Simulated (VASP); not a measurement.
# Sb (P6_3/mmc) in VASP: single point with r2SCAN

Aim: the single point of Sb with r2SCAN.

Everything below comes from runs of VASP 6.6.1. Logs are shortened: lines on timing, memory, paths and dates and some standing lists are left out, and cuts for length are marked.

**1. The cell of the first run**

It takes space group P6_3/mmc (No. 194, hexagonal). The conventional cell has a = 3.400 Å, b = 3.400 Å, c = 5.477 Å, α = 90.00°, β = 90.00°, γ = 120.00°. Sb (site symmetry -6m2) has 12 Sb at 3.37 to 3.40 Å within 4.4 Å.

This isn't the form of Sb at room conditions, which is rhombohedral.

**2. Single point, r2SCAN**

Contents of POSCAR:

```
Sb
1.0
    3.4002308721      0.0000000000      0.0000000000
   -1.7001154361      2.9446863140      0.0000000000
    0.0000000000      0.0000000000      5.4772223740
Sb
2
Direct
    0.3333333333      0.6666666667      0.2500000000
    0.6666666667      0.3333333333      0.7500000000
```

Contents of INCAR.step1:

```
SYSTEM = Sb
PREC = Accurate ; ENCUT = 550
ISMEAR = -1 ; SIGMA = 0.1
LREAL = .False. ; LASPH = .True.
NELM = 120 ; NBANDS = 12
GGA = PE ; ALGO = Normal
EDIFF = 1E-5 ; LWAVE = .True.
LCHARG = .False. ; GGA_COMPAT = .False.
```

Contents of INCAR.step2:

```
SYSTEM = Sb
PREC = Accurate ; ENCUT = 550
EDIFF = 1E-6 ; ISMEAR = -1
SIGMA = 0.1 ; LREAL = .False.
LASPH = .True. ; NELM = 120
ALGO = Normal ; ISIF = 2
LWAVE = .False. ; LCHARG = .False.
METAGGA = R2SCAN ; LMIXTAU = .True.
NBANDS = 12 ; ISTART = 1
GGA_COMPAT = .False.
```

Contents of KPOINTS:

```
regular mesh
0
Gamma
  7 7 4
  0 0 0
```

Potentials or basis: VASP PAW PBE potentials, release 64 (Sb).

On the command line:

```sh
cat potpaw_PBE.64/Sb/POTCAR > POTCAR
cp INCAR.step1 INCAR
mpirun -np 1 vasp_std > vasp.out
cp INCAR.step2 INCAR
mpirun -np 1 vasp_std > vasp.out
```

OUTCAR:

```text
SYSTEM = Sb
   PREC = Accurate
   ENCUT = 550
   EDIFF = 1E-6
   ISMEAR = -1
   LREAL = .False.
   LASPH = .True.
   NELM = 120
   ISIF = 2
   METAGGA = R2SCAN
   ISTART = 1

 ion  position               nearest neighbor table
   1  0.333  0.667  0.250-   2 3.37   2 3.37   2 3.37   2 3.37   2 3.37   2 3.37
   2  0.667  0.333  0.750-   1 3.37   1 3.37   1 3.37   1 3.37   1 3.37   1 3.37

  LATTYP: Found a hexagonal cell.
 ALAT       =     3.4002308721
 C/A-ratio  =     1.6108383754

  Lattice vectors:

 A1 = (   3.4002308721,   0.0000000000,   0.0000000000)
 A2 = (  -1.7001154361,   2.9446863140,   0.0000000000)
 A3 = (   0.0000000000,   0.0000000000,   5.4772223740)

Analysis of symmetry for initial positions (statically):
=====================================================================
 Subroutine PRICEL returns:
 Original cell was already a primitive cell.

 Routine SETGRP: Setting up the symmetry group for a
 hexagonal supercell.

 Subroutine GETGRP returns: Found 24 space group operations
 (whereof 12 operations were pure point group operations)
 out of a pool of 24 trial point group operations.

The static configuration has the point symmetry D_3d.
 The point group associated with its full space group is D_6h.

Analysis of symmetry for dynamics (positions and initial velocities):
=====================================================================
 Subroutine PRICEL returns:
 Original cell was already a primitive cell.

 Routine SETGRP: Setting up the symmetry group for a
 hexagonal supercell.

 Subroutine GETGRP returns: Found 24 space group operations
 (whereof 12 operations were pure point group operations)
 out of a pool of 24 trial point group operations.

The dynamic configuration has the point symmetry D_3d.
 The point group associated with its full space group is D_6h.

 Subroutine INISYM returns: Found 24 space group operations
 (whereof 12 operations are pure point group operations),
 and found     1 'primitive' translations

----------------------------------------------------------------------------------------

                                     Primitive cell

  volume of cell :      54.8413

  direct lattice vectors                    reciprocal lattice vectors
     3.400230872  0.000000000  0.000000000     0.294097677  0.169797373  0.000000000
    -1.700115436  2.944686314  0.000000000     0.000000000  0.339594746  0.000000000
     0.000000000  0.000000000  5.477222374     0.000000000  0.000000000  0.182574293

  length of vectors
     3.400230872  3.400230872  5.477222374     0.339594746  0.339594746  0.182574293

  position of ions in fractional coordinates (direct lattice)
     0.333333333  0.666666667  0.250000000
     0.666666667  0.333333333  0.750000000

  ion indices of the primitive-cell ions
   primitive index   ion index
                 1           1
                 2           2

----------------------------------------------------------------------------------------

 KPOINTS: regular mesh

Automatic generation of k-mesh.
 Grid dimensions read from file:
 generate k-points for:    7    7    4

 Generating k-lattice:

  Cartesian coordinates                     Fractional coordinates (reciprocal lattice)
     0.042013954  0.024256768  0.000000000     0.142857143  0.000000000  0.000000000
     0.000000000  0.048513535  0.000000000     0.000000000  0.142857143  0.000000000
     0.000000000  0.000000000  0.045643573     0.000000000  0.000000000  0.250000000

  Length of vectors
     0.048513535  0.048513535  0.045643573

  Shift w.r.t. Gamma in fractional coordinates (k-lattice)
     0.000000000  0.000000000  0.000000000

 Subroutine IBZKPT returns following result:
 ===========================================

 Found     24 irreducible k-points:

 Following reciprocal coordinates:
            Coordinates               Weight
  0.000000  0.000000  0.000000      1.000000
  0.142857  0.000000  0.000000      6.000000
  0.285714  0.000000  0.000000      6.000000
  0.428571  0.000000  0.000000      6.000000
  0.142857  0.142857  0.000000      6.000000
  0.285714  0.142857  0.000000     12.000000
[... 16 lines left out ...]
  0.428571  0.142857  0.500000      6.000000
  0.285714  0.285714  0.500000      6.000000
   k-points           NKPTS =     24   k-points in BZ     NKDIM =     24   number of bands    NBANDS=     12
   number of dos      NEDOS =    301   number of ions     NIONS =      2
   total plane-waves  NPLWV =  32928
   dimension x,y,z NGX =    28 NGY =   28 NGZ =   42
   dimension x,y,z NGXF=    56 NGYF=   56 NGZF=   84
   ions per type =               2
   NGX,Y,Z   is equivalent  to a cutoff of  13.69, 13.69, 12.75 a.u.
   NGXF,Y,Z  is equivalent  to a cutoff of  27.38, 27.38, 25.50 a.u.
 SYSTEM =  Sb
   PREC   = accura    normal or accurate (medium, high low for compatibility)
   ISTART =      1    job   : 0-new  1-cont  2-samecut
   ICHARG =      0    charge: 1-file 2-atom 10-const
   ISPIN  =      1    spin polarized calculation?
   LNONCOLLINEAR =      F non collinear calculations
   LSORBIT =      F    spin-orbit coupling
   LASPH  =      T    aspherical Exc in radial PAW
   ENCUT  =  550.0 eV  40.42 Ry    6.36 a.u.   6.50  6.50 10.47*2*pi/ulx,y,z
   NELM   =    120;   NELMIN=  2; NELMDL=  0     # of ELM steps
   EDIFF  = 0.1E-05   stopping-criterion for ELM
   LREAL  =      F    real-space projection
   EDIFFG = 0.1E-04   stopping-criterion for IOM
   NSW    =      0    number of steps for IOM
   IBRION =     -1    ionic relax: 0-MD 1-quasi-New 2-CG
   NFREE  =      0    steps in history (QN), initial steepest desc. (CG)
   ISIF   =      2    stress and relaxation
   ISYM   =      2    0-nonsym 1-usesym 2-fastsym
   POTIM  = 0.5000    time-step for ionic-motion
   TEBEG  =    0.0;   TEEND  =   0.0 temperature during run
   PSTRESS=    0.0 pullay stress
   NELECT =      10.0000    total number of electrons
   NUPDOWN=      -1.0000    fix difference up-down
   EMIN   =  10.00;   EMAX   =-10.00  energy-range for DOS
   EFERMI =   0.00;   METHOD = LEGACY
   ISMEAR =    -1;   SIGMA  =   0.10  broadening in eV -4-tet -1-fermi 0-gaus
   EFERMI_NEDOS =   21; number of points for ismear=-14 and -15
   IALGO  =     38    algorithm
   IMIX   =      4    mixing-type and parameters
     AMIX     =   0.40;   BMIX     =  1.00
     AMIX_MAG =   1.60;   BMIX_MAG =  1.00
  volume/ion in A,a.u.               =      27.42       185.04
  Fermi-wavevector in a.u.,A,eV,Ry     =   0.928337  1.754302 11.725626  0.861809
  Thomas-Fermi vector in A             =   2.054503
   LORBIT       =      0    0 simple, 1 ext, 2 COOP (PROOUT), +10 PAW based schemes
   METAGGA = R2SCAN    functional components
   LHFCALC =     F    Hartree Fock is set to
   AEXX    =    0.0000 exact exchange contribution
   IVDW    =     0    specifies the selected vdW correction
   LEPSILON=     F    determine dielectric tensor
   LRPA    =     F    only Hartree local field effects (RPA)
 non-spin polarized calculation
  energy-cutoff  :      550.00
  volume of cell :       54.84
 maximum number of plane-waves:      1641
 NGX is ok and might be reduce to    28

 number of electron      10.0000000 magnetization

 Free energy of the ion-electron system (eV)
  ---------------------------------------------------
  ext. energy  EPLUGINS =         0.00000000
  ---------------------------------------------------
  free energy    TOTEN  =       -50.57244583 eV

  energy without entropy =      -50.53011699  energy(sigma->0) =      -50.55128141

 E-fermi :   8.0807     XC(G=0): -10.7388

 val. band max:        7.9746183853   @ k =   0.1429   0.1429   0.0000
 cond. band min:       8.1139864621   @ k =   0.2857   0.1429   0.0000
 fundamental gap:      0.1393680769
 Fermi energy:         8.0806973513

 k-point     1 :       0.0000    0.0000    0.0000
  band No.  band energies     occupation
      1      -5.2018      2.00000
      2      -1.1471      2.00000
      3       2.2202      2.00000
      4      11.7260      0.00000
      5      11.7260      0.00000
      6      13.4903      0.00000
      7      13.4903      0.00000
      8      14.0020      0.00000
      9      16.2536      0.00000
     10      17.6724      0.00000
     11      18.5285      0.00000
     12      18.5285      0.00000

 k-point     2 :       0.1429    0.0000    0.0000
  band No.  band energies     occupation
      1      -4.8325      2.00000
      2      -0.8290      2.00000
      3       2.6022      2.00000
      4       9.0094      0.00019
      5      10.6722      0.00000
      6      11.8162      0.00000
      7      13.4267      0.00000
      8      13.5082      0.00000
      9      15.7210      0.00000
     10      18.1670      0.00000
     11      18.2702      0.00000
     12      19.0146      0.00000

 k-point     3 :       0.2857    0.0000    0.0000
  band No.  band energies     occupation
      1      -3.7441      2.00000
      2       0.0058      2.00000
      3       3.7140      2.00000
      4       5.4092      2.00000
      5       8.6866      0.00466
      6       9.3278      0.00001
      7      11.2951      0.00000
      8      12.7045      0.00000
      9      13.8720      0.00000
     10      16.8829      0.00000
     11      17.8514      0.00000
     12      18.2948      0.00000

 k-point     4 :       0.4286    0.0000    0.0000
  band No.  band energies     occupation
      1      -2.0977      2.00000
      2       0.2392      2.00000
      3       3.6474      2.00000
      4       5.3302      2.00000
      5       5.8164      2.00000
      6       8.5698      0.01491
      7       8.7571      0.00231
      8      12.0555      0.00000
      9      13.0324      0.00000
     10      16.3554      0.00000
     11      17.3267      0.00000
     12      17.7354      0.00000

 k-point     5 :       0.1429    0.1429    0.0000
  band No.  band energies     occupation
      1      -4.1024      2.00000
      2      -0.2406      2.00000
      3       3.3515      2.00000
      4       6.8997      1.99999
      5       7.9746      1.48568
      6      10.8123      0.00000
      7      11.7372      0.00000
      8      12.1292      0.00000
      9      16.3019      0.00000
     10      16.4165      0.00000
     11      17.0788      0.00000
     12      18.3588      0.00000
[... 228 lines left out ...]
      1      -2.8212      2.00000
      2      -2.8212      2.00000
      3       7.1684      1.99978
      4       7.1684      1.99978
      5       8.8836      0.00065
      6       8.8836      0.00065
      7      10.1044      0.00000
      8      10.1044      0.00000
      9      16.6596      0.00000
     10      16.6596      0.00000
     11      18.5928      0.00000
     12      18.5928      0.00000

 k-point    22 :       0.2857    0.1429    0.5000
  band No.  band energies     occupation
      1      -1.4985      2.00000
      2      -1.4985      2.00000
      3       4.6540      2.00000
      4       4.6540      2.00000
      5       7.8698      1.78349
      6       7.8698      1.78349
      7      10.2957      0.00000
      8      10.2957      0.00000
      9      16.1549      0.00000
     10      16.1549      0.00000
     11      17.4684      0.00000
     12      17.4684      0.00000

 k-point    23 :       0.4286    0.1429    0.5000
  band No.  band energies     occupation
      1      -0.4091      2.00000
      2      -0.4091      2.00000
      3       2.9699      2.00000
      4       2.9699      2.00000
      5       7.4572      1.99609
      6       7.4572      1.99609
      7      10.9417      0.00000
      8      10.9417      0.00000
      9      15.4532      0.00000
     10      15.4532      0.00000
     11      16.5994      0.00000
     12      16.5994      0.00000

 k-point    24 :       0.2857    0.2857    0.5000
  band No.  band energies     occupation
      1      -0.2623      2.00000
      2      -0.2623      2.00000
      3       3.7926      2.00000
      4       3.7926      2.00000
      5       5.5260      2.00000
      6       5.5260      2.00000
      7      11.1968      0.00000
      8      11.1968      0.00000
      9      16.1067      0.00000
     10      16.1067      0.00000
     11      17.3947      0.00000
     12      17.3947      0.00000

------------------------ aborting loop because EDIFF is reached ----------------------------------------

  FORCE on cell =-STRESS in cart. coord.  units (eV):
  Direction    XX          YY          ZZ          XY          YZ          ZX
  --------------------------------------------------------------------------------------
  -------------------------------------------------------------------------------------
  Total       -0.2384314     -0.2384314     -0.2453216      0.0000000      0.0000000      0.0000000
  in kB       -6.9657230     -6.9657230     -7.1670191      0.0000000      0.0000000      0.0000000
  external PRESSURE =      -7.0328217 kB  Pullay stress =       0.0000000 kB

 VOLUME and BASIS-vectors are now :
 -----------------------------------------------------------------------------
  energy-cutoff  :      550.00
  volume of cell :       54.84
      direct lattice vectors                 reciprocal lattice vectors
     3.400230872  0.000000000  0.000000000     0.294097677  0.169797373  0.000000000
    -1.700115436  2.944686314  0.000000000     0.000000000  0.339594746  0.000000000
     0.000000000  0.000000000  5.477222374     0.000000000  0.000000000  0.182574293

 POSITION                                       TOTAL-FORCE (eV/Angst)
 -----------------------------------------------------------------------------------
     -0.00000      1.96312      1.36931        -0.000000      0.000000      0.000000
      1.70012      0.98156      4.10792         0.000000     -0.000000      0.000000
 -----------------------------------------------------------------------------------
    total drift:                               -0.000000      0.000000      0.000000

  FREE ENERGIE OF THE ION-ELECTRON SYSTEM (eV)
  ---------------------------------------------------
  free  energy   TOTEN  =       -50.5724458338 eV

  energy  without entropy=      -50.5301169917  energy(sigma->0) =      -50.55128141
```

Run time: 2.3 min. Hardware: 1 thread of Intel Xeon 8481C, shared host; peak memory 0.18 GiB.

Results:

- Free energy: -50.5724 eV
- Pressure: -0.7 GPa
- Band gap on the k mesh: zero (bands 5 and 6 overlap by 7.07 eV)

Caveat: the PAW data sets were made with another functional, which shifts forces and pressure a little; spin-orbit coupling is left out, which moves the levels of the heavy elements.

The gap in the log of VASP goes by the Fermi energy; the results here count the filled bands.